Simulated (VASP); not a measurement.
# BaO (Fm-3m) in VASP: elastic constants with r2SCAN

Aim: the elastic constants of BaO with r2SCAN.

Everything below comes from runs of VASP 6.6.1. Logs are shortened: lines on timing, memory, paths and dates and some standing lists are left out, and cuts for length are marked.

## 1. The cell of the first run

It takes space group Fm-3m (No. 225, cubic). The conventional cell has a = 5.544 Å, b = 5.544 Å, c = 5.544 Å, α = 90.00°, β = 90.00°, γ = 90.00°. Within 3.7 Å of Ba (site symmetry m-3m) lie 6 O at 2.77 Å. Within 3.7 Å of O (site symmetry m-3m) lie 6 Ba at 2.77 Å.

## 2. Elastic constants, r2SCAN

INCAR

```
SYSTEM = BaO
PREC     = Accurate       ! precision mode
ENCUT    = 660            ! plane-wave cutoff, eV
EDIFF    = 1E-8           ! SCF threshold, eV
ISMEAR   = 0              ! smearing method
SIGMA    = 0.01           ! smearing width, eV
LREAL    = .False.        ! projectors in reciprocal space
LASPH    = .True.         ! aspherical terms in the spheres
NELM     = 120            ! most SCF steps
ALGO     = Normal         ! electronic algorithm
ISIF     = 3              ! what is computed and relaxed
LWAVE    = .False.        ! write WAVECAR
LCHARG   = .False.        ! write CHGCAR
METAGGA  = R2SCAN         ! meta-GGA
LMIXTAU  = .True.       
NBANDS   = 15             ! bands
IBRION   = 6              ! ionic algorithm
NFREE    = 2            
POTIM    = 0.015          ! step
NSW      = 1              ! ionic steps
GGA_COMPAT= .False.
```

KPOINTS

```
regular mesh
0
Gamma
  8 8 8
  0 0 0
```

POSCAR

```
BaO
1.0
    0.0000000000      2.7721132482      2.7721132482
    2.7721132482      0.0000000000      2.7721132482
    2.7721132482      2.7721132482      0.0000000000
Ba O
1 1
Direct
    0.0000000000      0.0000000000      0.0000000000
    0.5000000000      0.5000000000      0.5000000000
```

Potentials or basis: VASP PAW PBE potentials, release 64 (Ba_sv, O).

On the command line:

```console
$ cat potpaw_PBE.64/Ba_sv/POTCAR potpaw_PBE.64/O/POTCAR > POTCAR
$ mpirun -np 1 vasp_std > vasp.out
```

OUTCAR:

```text
SYSTEM = BaO
   PREC = Accurate
   ENCUT = 660
   EDIFF = 1E-8
   ISMEAR = 0
   LREAL = .False.
   LASPH = .True.
   NELM = 120
   ISIF = 3
   METAGGA = R2SCAN
   IBRION = 6
   NFREE = 2
   POTIM = 0.015
   NSW = 1

 ion  position               nearest neighbor table
   1  0.000  0.000  0.000-   2 2.77   2 2.77   2 2.77   2 2.77   2 2.77   2 2.77
   2  0.500  0.500  0.500-   1 2.77   1 2.77   1 2.77   1 2.77   1 2.77   1 2.77

  LATTYP: Found a face centered cubic cell.
 ALAT       =     5.5442264964

  Lattice vectors:

 A1 = (   0.0000000000,   2.7721132482,   2.7721132482)
 A2 = (   2.7721132482,   0.0000000000,   2.7721132482)
 A3 = (   2.7721132482,   2.7721132482,   0.0000000000)

Analysis of symmetry for initial positions (statically):
=====================================================================
 Subroutine PRICEL returns:
 Original cell was already a primitive cell.

 Routine SETGRP: Setting up the symmetry group for a
 face centered cubic supercell.

 Subroutine GETGRP returns: Found 48 space group operations
 (whereof 48 operations were pure point group operations)
 out of a pool of 48 trial point group operations.

The static configuration has the point symmetry O_h .

Analysis of symmetry for dynamics (positions and initial velocities):
=====================================================================
 Subroutine PRICEL returns:
 Original cell was already a primitive cell.

 Routine SETGRP: Setting up the symmetry group for a
 face centered cubic supercell.

 Subroutine GETGRP returns: Found 48 space group operations
 (whereof 48 operations were pure point group operations)
 out of a pool of 48 trial point group operations.

The dynamic configuration has the point symmetry O_h .

 Subroutine INISYM returns: Found 48 space group operations
 (whereof 48 operations are pure point group operations),
 and found     1 'primitive' translations

----------------------------------------------------------------------------------------

                                     Primitive cell

  volume of cell :      42.6052

  direct lattice vectors                    reciprocal lattice vectors
     0.000000000  2.772113248  2.772113248    -0.180367812  0.180367812  0.180367812
     2.772113248  0.000000000  2.772113248     0.180367812 -0.180367812  0.180367812
     2.772113248  2.772113248  0.000000000     0.180367812  0.180367812 -0.180367812

  length of vectors
     3.920360152  3.920360152  3.920360152     0.312406214  0.312406214  0.312406214

  position of ions in fractional coordinates (direct lattice)
     0.000000000  0.000000000  0.000000000
     0.500000000  0.500000000  0.500000000

  ion indices of the primitive-cell ions
   primitive index   ion index
                 1           1
                 2           2

----------------------------------------------------------------------------------------

 KPOINTS: regular mesh

Automatic generation of k-mesh.
 Grid dimensions read from file:
 generate k-points for:    8    8    8

 Generating k-lattice:

  Cartesian coordinates                     Fractional coordinates (reciprocal lattice)
    -0.022545976  0.022545976  0.022545976     0.125000000  0.000000000  0.000000000
     0.022545976 -0.022545976  0.022545976     0.000000000  0.125000000  0.000000000
     0.022545976  0.022545976 -0.022545976     0.000000000  0.000000000  0.125000000

[... 113 lines left out ...]
  -------------------------------------------------------------------------------------
  Total        0.4163342      0.4163342      0.4163342      0.0000000     -0.0000000     -0.0000000
  in kB       15.6563241     15.6563241     15.6563241      0.0000000     -0.0000000     -0.0000000
  external PRESSURE =      15.6563241 kB  Pullay stress =       0.0000000 kB
[... 89 lines left out ...]
  FREE ENERGIE OF THE ION-ELECTRON SYSTEM (eV)
  ---------------------------------------------------
  free  energy   TOTEN  =       -37.8152463730 eV

  energy  without entropy=      -37.8152463730  energy(sigma->0) =      -37.81524637

[... ionic steps 4 to 14 ...]

--------------------------------------- Ionic step       15  -------------------------------------------

 number of electron      16.0000001 magnetization

------------------------ aborting loop because EDIFF is reached ----------------------------------------
[... 67 lines left out ...]
--------------------------------------- Ionic step       17  -------------------------------------------

 number of electron      16.0000000 magnetization

 Free energy of the ion-electron system (eV)
  ---------------------------------------------------
  ext. energy  EPLUGINS =         0.00000000
  ---------------------------------------------------
  free energy    TOTEN  =       -37.82628587 eV

  energy without entropy =      -37.82628587  energy(sigma->0) =      -37.82628587

 E-fermi :   1.6845     XC(G=0): -10.1513

 val. band max:        1.6301714223   @ k =   0.0000   0.5000   0.5000
 cond. band min:       3.9486095518   @ k =   0.0000   0.5000   0.5000
 fundamental gap:      2.3184381295
 Fermi energy:         1.6845348894

 k-point     1 :       0.0000    0.0000    0.0000
  band No.  band energies     occupation
      1     -25.0452      2.00000
      2     -14.3452      2.00000
      3      -9.1315      2.00000
      4      -9.1315      2.00000
      5      -9.1314      2.00000
      6       1.2645      2.00000
      7       1.2645      2.00000
      8       1.2648      2.00000
      9       5.7458      0.00000
     10       6.7556      0.00000
     11       6.7564      0.00000
     12       6.7564      0.00000
     13       9.1905      0.00000
     14       9.1916      0.00000
[... 401 lines left out ...]
      2     -14.8816      2.00000
      3      -9.7747      2.00000
      4      -9.7440      2.00000
      5      -9.2533      2.00000
      6       0.1017      2.00000
      7       0.7011      2.00000
      8       0.7632      2.00000
      9       6.8708      0.00000
     10       7.5060      0.00000
     11       9.9962      0.00000
     12      10.0841      0.00000
     13      12.3546      0.00000
     14      14.0254      0.00000
     15      14.6543      0.00000

 [... further k-points ...]

------------------------ aborting loop because EDIFF is reached ----------------------------------------

  FORCE on cell =-STRESS in cart. coord.  units (eV):
  Direction    XX          YY          ZZ          XY          YZ          ZX
  --------------------------------------------------------------------------------------
  -------------------------------------------------------------------------------------
  Total        0.4201514      0.4157961      0.4157961     -0.0000000      0.0000000      0.0000000
  in kB       15.7998680     15.6360863     15.6360863     -0.0000000      0.0000000      0.0000000
  external PRESSURE =      15.6906802 kB  Pullay stress =       0.0000000 kB
[... 17 lines left out ...]
  FREE ENERGIE OF THE ION-ELECTRON SYSTEM (eV)
  ---------------------------------------------------
  free  energy   TOTEN  =       -37.8262858694 eV

  energy  without entropy=      -37.8262858694  energy(sigma->0) =      -37.82628587

 INTERNAL STRAIN TENSORS FROM STRAINED CELLS
 ============================================

 INTERNAL STRAIN TENSOR FOR ION    1 for displacements in x,y,z  (eV/Angst):
          X           Y           Z          XY          YZ          ZX
  --------------------------------------------------------------------------------
  x     0.00000    -0.00000     0.00000     0.00000     0.00000     0.00000
  y     0.00000     0.00000     0.00000     0.00000    -0.00000    -0.00000
  z    -0.00000     0.00000     0.00000     0.00000    -0.00000     0.00000

 INTERNAL STRAIN TENSORS FROM DISPLACED ATOMS
 ============================================

 INTERNAL STRAIN TENSOR FOR ION    1 for displacements in x,y,z  (eV/Angst):
          X           Y           Z          XY          YZ          ZX
  --------------------------------------------------------------------------------
  x     0.00000     0.00000     0.00000     0.00000     0.00000     0.00000
  y     0.00000     0.00000     0.00000     0.00000     0.00000     0.00000
  z     0.00000     0.00000     0.00000     0.00000     0.00000     0.00000

 INTERNAL STRAIN TENSOR FOR ION    2 for displacements in x,y,z  (eV/Angst):
          X           Y           Z          XY          YZ          ZX
  --------------------------------------------------------------------------------
  x     0.00000     0.00000     0.00000     0.00000     0.00000     0.00000
  y     0.00000     0.00000     0.00000     0.00000     0.00000     0.00000
  z     0.00000     0.00000     0.00000     0.00000     0.00000     0.00000

 Eigenvectors and eigenvalues of the dynamical matrix
 ----------------------------------------------------

   1 f  =    3.924517 THz    24.658467 2PiTHz  130.907794 cm-1    16.230491 meV
             X         Y         Z           dx          dy          dz
      0.000000  0.000000  0.000000    -0.324452    0.000000    0.000000
      2.772113  2.772113  2.772113     0.945902    0.000000    0.000000
[... 21 lines left out ...]
   6 f/i=    0.005876 THz     0.036919 2PiTHz    0.195996 cm-1     0.024300 meV
             X         Y         Z           dx          dy          dz
      0.000000  0.000000  0.000000    -0.000000   -0.945902    0.000000
      2.772113  2.772113  2.772113     0.000000   -0.324452    0.000000

--------------------------------------------------------------------------------------------------------

 ELASTIC MODULI CONTR FROM IONIC RELAXATION (kBar)
 Direction    XX          YY          ZZ          XY          YZ          ZX
 --------------------------------------------------------------------------------
 XX           0.0000      0.0000      0.0000      0.0000      0.0000      0.0000
 YY           0.0000      0.0000      0.0000      0.0000      0.0000      0.0000
 ZZ           0.0000      0.0000      0.0000      0.0000      0.0000      0.0000
 XY           0.0000      0.0000      0.0000      0.0000      0.0000      0.0000
 YZ           0.0000      0.0000      0.0000      0.0000      0.0000      0.0000
 ZX           0.0000      0.0000      0.0000      0.0000      0.0000      0.0000
 --------------------------------------------------------------------------------

 TOTAL ELASTIC MODULI (kBar)
 Direction    XX          YY          ZZ          XY          YZ          ZX
 --------------------------------------------------------------------------------
 XX        1520.7609    459.4720    459.4720     -0.0000      0.0000     -0.0000
 YY         459.4720   1520.7609    459.4720     -0.0000     -0.0000      0.0000
 ZZ         459.4720    459.4720   1520.7609      0.0000      0.0000      0.0000
 XY          -0.0000     -0.0000      0.0000    351.1583      0.0000      0.0000
 YZ           0.0000     -0.0000      0.0000      0.0000    351.1583      0.0000
 ZX          -0.0000      0.0000      0.0000      0.0000      0.0000    351.1583
 --------------------------------------------------------------------------------
```

It took 3 h on 1 thread of Oxide Virtual Turin-like, shared host; peak memory 0.36 GiB.

What came out:

```yaml
Elastic_constants_C11_C12_C44: 154, 48, 35 GPa
Voigt_bulk_modulus: 83 GPa
Highest_phonon_frequency_at_Γ_LO-TO_splitting_left_out: 131 cm⁻¹
```

Phonon frequencies in cm⁻¹ (negative: imaginary):
```tsv
q point	frequencies
(0.000, 0.000, 0.000)	0 0 0 131 131 131
```

Elastic tensor in Voigt notation (GPa, in the Cartesian axes of the cell as first typed):
```
154  48  48   0   0   0
 48 154  48   0   0   0
 48  48 154   0   0   0
  0   0   0  35   0   0
  0   0   0   0  35   0
  0   0   0   0   0  35
```

Clamped-ion elastic tensor (GPa):
```
154  48  48   0   0   0
 48 154  48   0   0   0
 48  48 154   0   0   0
  0   0   0  35   0   0
  0   0   0   0  35   0
  0   0   0   0   0  35
```

Note on the elastic constants: the cell is under a pressure of 1.6 GPa, the mean of the first three numbers on OUTCAR's first "in kB" line. With IBRION = 6, VASP's tables follow a convention in which the nine constants of the upper-left block (C11, C12, …, C33) lack the cell's pressure, while stability, moduli and sound speeds follow from the slopes of stress against strain, which include it. So 1.6 GPa was added to those nine, and the others, such as C44, are unchanged. That makes C11 154 GPa in place of 152, and the Voigt bulk modulus 83 GPa in place of 81. The table in the OUTCAR excerpt is as VASP printed it.

Caveat: the cell is under stress, which shifts elastic constants; the PAW data sets were made with another functional, which shifts forces and pressure a little; spin-orbit coupling is left out, which moves the levels of the heavy elements.
